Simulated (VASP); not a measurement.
# Zn2Cd3Te5 (an interface model) in VASP: single point with PBEsol

Aim: the single point of Zn2Cd3Te5 (an interface model) with PBEsol.

All numbers are computed with VASP 6.6.1; they aren't measurements. Logs are shortened: lines on timing, memory, paths and dates and some standing lists are left out, and cuts for length are marked.

## Step 1: The cell of the first run

The cell holds layers of an interface, 20 atoms: a = 4.289 Å, b = 4.289 Å, c = 32.552 Å, α = 90.00°, β = 90.00°, γ = 90.00°.

## Step 2: Single point, PBEsol

The input, INCAR:

```
SYSTEM = Zn2Cd3Te5
PREC = Accurate
ENCUT = 400
EDIFF = 1E-6
ISMEAR = -1
SIGMA = 0.05
LREAL = .FALSE.
LASPH = .TRUE.
NELM = 120
ALGO = Normal
ISIF = 2
LWAVE = .FALSE.
LCHARG = .FALSE.
GGA = PS
NBANDS = 106
GGA_COMPAT = .FALSE.
```

The input, KPOINTS:

```
regular mesh
0
G
  6 6 1
  0 0 0
```

The input, POSCAR:

```
Zn2Cd3Te5
1.0
    3.0329650000      3.0329650000      0.0000000000
   -3.0329650000      3.0329650000      0.0000000000
    0.0000000000      0.0000000000     32.5522210000
Cd Zn Te
6 4 10
Direct
    0.0000000000      0.0000000000      0.0000000000
    0.0000000000      0.0000000000      0.2091040000
    0.0000000000      0.0000000000      0.4182070000
    0.5000000000      0.5000000000      0.1045520000
    0.5000000000      0.5000000000      0.3136550000
    0.5000000000      0.5000000000      0.5227590000
    0.0000000000      0.0000000000      0.6273110000
    0.0000000000      0.0000000000      0.8136550000
    0.5000000000      0.5000000000      0.7204830000
    0.5000000000      0.5000000000      0.9068280000
    0.5000000000      0.0000000000      0.0522760000
    0.5000000000      0.0000000000      0.2613800000
    0.5000000000      0.0000000000      0.4704830000
    0.5000000000      0.0000000000      0.6738970000
    0.5000000000      0.0000000000      0.8602420000
    0.0000000000      0.5000000000      0.1568280000
    0.0000000000      0.5000000000      0.3659310000
    0.0000000000      0.5000000000      0.5750350000
    0.0000000000      0.5000000000      0.7670690000
    0.0000000000      0.5000000000      0.9534140000
```

Potentials or basis: VASP PAW PBE potentials, release 64 (Cd, Zn, Te).

Started as:

```
$ cat potpaw_PBE.64/Cd/POTCAR potpaw_PBE.64/Zn/POTCAR potpaw_PBE.64/Te/POTCAR > POTCAR
$ mpirun -np 1 vasp_std > vasp.out
```

OUTCAR:

```text
SYSTEM = Zn2Cd3Te5
   PREC = Accurate
   ENCUT = 400
   EDIFF = 1E-6
   ISMEAR = -1
   LREAL = .FALSE.
   LASPH = .TRUE.
   NELM = 120
   ISIF = 2
   GGA = PS

 ion  position               nearest neighbor table
   1  0.000  0.000  0.000-  20 2.63  20 2.63  11 2.74  11 2.74
   2  0.000  0.000  0.209-  12 2.74  12 2.74  16 2.74  16 2.74
   3  0.000  0.000  0.418-  13 2.74  17 2.74  17 2.74  13 2.74
   4  0.500  0.500  0.105-  11 2.74  16 2.74  11 2.74  16 2.74
   5  0.500  0.500  0.314-  12 2.74  12 2.74  17 2.74  17 2.74
   6  0.500  0.500  0.523-  13 2.74  18 2.74  13 2.74  18 2.74
[... 12 lines left out ...]
  19  0.000  0.500  0.767-   8 2.63   9 2.63   8 2.63   9 2.63
  20  0.000  0.500  0.953-   1 2.63   1 2.63  10 2.63  10 2.63

  LATTYP: Found a simple tetragonal cell.
 ALAT       =     4.2892602372
 C/A-ratio  =     7.5892389829

  Lattice vectors:

 A1 = (   3.0329650000,   3.0329650000,   0.0000000000)
 A2 = (  -3.0329650000,   3.0329650000,   0.0000000000)
 A3 = (   0.0000000000,   0.0000000000,  32.5522210000)

Analysis of symmetry for initial positions (statically):
=====================================================================
 Subroutine PRICEL returns:
 Original cell was already a primitive cell.

 Routine SETGRP: Setting up the symmetry group for a
 simple tetragonal supercell.

 Subroutine GETGRP returns: Found  4 space group operations
 (whereof  4 operations were pure point group operations)
 out of a pool of 16 trial point group operations.

The static configuration has the point symmetry C_2v.

Analysis of symmetry for dynamics (positions and initial velocities):
=====================================================================
 Subroutine PRICEL returns:
 Original cell was already a primitive cell.

 Routine SETGRP: Setting up the symmetry group for a
 simple tetragonal supercell.

 Subroutine GETGRP returns: Found  4 space group operations
 (whereof  4 operations were pure point group operations)
 out of a pool of 16 trial point group operations.

The dynamic configuration has the point symmetry C_2v.

 Subroutine INISYM returns: Found  4 space group operations
 (whereof  4 operations are pure point group operations),
 and found     1 'primitive' translations

----------------------------------------------------------------------------------------

                                     Primitive cell

[... 120 lines left out ...]
   NSW    =      0    number of steps for IOM
   IBRION =     -1    ionic relax: 0-MD 1-quasi-New 2-CG
   NFREE  =      0    steps in history (QN), initial steepest desc. (CG)
   ISIF   =      2    stress and relaxation
   ISYM   =      2    0-nonsym 1-usesym 2-fastsym
   POTIM  = 0.5000    time-step for ionic-motion
   TEBEG  =    0.0;   TEEND  =   0.0 temperature during run
   PSTRESS=    0.0 pullay stress
   NELECT =     180.0000    total number of electrons
   NUPDOWN=      -1.0000    fix difference up-down
   EMIN   =  10.00;   EMAX   =-10.00  energy-range for DOS
   EFERMI =   0.00;   METHOD = LEGACY
   ISMEAR =    -1;   SIGMA  =   0.05  broadening in eV -4-tet -1-fermi 0-gaus
   EFERMI_NEDOS =   21; number of points for ismear=-14 and -15
   IALGO  =     38    algorithm
   IMIX   =      4    mixing-type and parameters
     AMIX     =   0.40;   BMIX     =  1.00
     AMIX_MAG =   1.60;   BMIX_MAG =  1.00
  volume/ion in A,a.u.               =      29.94       202.07
  Fermi-wavevector in a.u.,A,eV,Ry     =   1.096606  2.072284 16.361607  1.202544
  Thomas-Fermi vector in A             =   2.232951
   LORBIT       =      0    0 simple, 1 ext, 2 COOP (PROOUT), +10 PAW based schemes
   GGA     = PS    functional components
   LHFCALC =     F    Hartree Fock is set to
   AEXX    =    0.0000 exact exchange contribution
   IVDW    =     0    specifies the selected vdW correction
   LEPSILON=     F    determine dielectric tensor
   LRPA    =     F    only Hartree local field effects (RPA)
 non-spin polarized calculation
  energy-cutoff  :      400.00
  volume of cell :      598.89
 maximum number of plane-waves:     10918
   NGX = 13   NGY = 13   NGZ =107

 number of electron     180.0000023 magnetization

 Free energy of the ion-electron system (eV)
  ---------------------------------------------------
  ext. energy  EPLUGINS =         0.00000000
  ---------------------------------------------------
  free energy    TOTEN  =       -55.68362643 eV

  energy without entropy =      -55.68359695  energy(sigma->0) =      -55.68361169

 E-fermi :   3.7130     XC(G=0):  -9.1828

 val. band max:        3.2778151350   @ k =   0.0000   0.0000   0.0000
 cond. band min:       4.0866543233   @ k =   0.0000   0.0000   0.0000
 fundamental gap:      0.8088391883
 Fermi energy:         3.7129868845

 k-point     1 :       0.0000    0.0000    0.0000
  band No.  band energies     occupation
      1      -8.9824      2.00000
      2      -8.7749      2.00000
      3      -8.4921      2.00000
      4      -8.4132      2.00000
      5      -8.3706      2.00000
      6      -8.1979      2.00000
[... 1669 lines left out ...]
    101       5.8300      0.00000
    102       5.8518      0.00000
 [bands above 102 left out]

------------------------ aborting loop because EDIFF is reached ----------------------------------------

  FORCE on cell =-STRESS in cart. coord.  units (eV):
  Direction    XX          YY          ZZ          XY          YZ          ZX
  --------------------------------------------------------------------------------------
  -------------------------------------------------------------------------------------
  Total       11.9429333     11.9429333      6.2954892     -0.7358720      0.0000000      0.0000000
  in kB       31.9503904     31.9503904     16.8420382     -1.9686453      0.0000000      0.0000000
  external PRESSURE =      26.9142730 kB  Pullay stress =       0.0000000 kB

 VOLUME and BASIS-vectors are now :
 -----------------------------------------------------------------------------
  energy-cutoff  :      400.00
  volume of cell :      598.89
      direct lattice vectors                 reciprocal lattice vectors
     3.032965000  3.032965000  0.000000000     0.164855183  0.164855183  0.000000000
    -3.032965000  3.032965000  0.000000000    -0.164855183  0.164855183  0.000000000
     0.000000000  0.000000000 32.552221000     0.000000000  0.000000000  0.030719870

 POSITION                                       TOTAL-FORCE (eV/Angst)
 -----------------------------------------------------------------------------------
      0.00000      0.00000      0.00000        -0.000000      0.000000      0.919052
      0.00000      0.00000      6.80680         0.000000     -0.000000      0.001434
      0.00000      0.00000     13.61357        -0.000000      0.000000      0.002089
      0.00000      3.03296      3.40340        -0.000000      0.000000      0.001494
      0.00000      3.03296     10.21017        -0.000000      0.000000      0.001826
      0.00000      3.03296     17.01697        -0.000000      0.000000      0.033995
[... 12 lines left out ...]
     -1.51648      1.51648     24.96980        -0.000000      0.000000     -0.002123
     -1.51648      1.51648     31.03574        -0.000000      0.000000     -1.322805
 -----------------------------------------------------------------------------------
    total drift:                               -0.000000      0.000000      0.000139

  FREE ENERGIE OF THE ION-ELECTRON SYSTEM (eV)
  ---------------------------------------------------
  free  energy   TOTEN  =       -55.6836264348 eV

  energy  without entropy=      -55.6835969500  energy(sigma->0) =      -55.68361169
```

It took 29 min on 1 thread of Intel Xeon 8259CL, shared host; peak memory 0.75 GiB.

What came out:

| Quantity | Value |
| --- | --- |
| Free energy | -55.6836 eV |
| Pressure | 2.7 GPa |
| Largest force | 1.323 eV/Å |
| Band gap on the k mesh | 0.81 eV |

Forces in eV/Å, atoms in the order of the input:
```
Cd   0.000  0.000  0.919
Cd   0.000  0.000  0.001
Cd   0.000  0.000  0.002
Cd   0.000  0.000  0.001
Cd   0.000  0.000  0.002
Cd   0.000  0.000  0.034
Zn   0.000  0.000 -0.628
Zn   0.000  0.000  0.002
Zn   0.000  0.000  0.005
Zn   0.000  0.000 -0.040
Te   0.000  0.000  0.114
Te   0.000  0.000 -0.002
Te   0.000  0.000  0.000
Te   0.000  0.000 -0.115
Te   0.000  0.000 -0.003
Te   0.000  0.000  0.000
Te   0.000  0.000 -0.001
Te   0.000  0.000  1.034
Te   0.000  0.000 -0.002
Te   0.000  0.000 -1.323
```

Caveat: the PAW data sets were made with another functional, which shifts forces and pressure a little; spin-orbit coupling is left out, which moves the levels of the heavy elements.
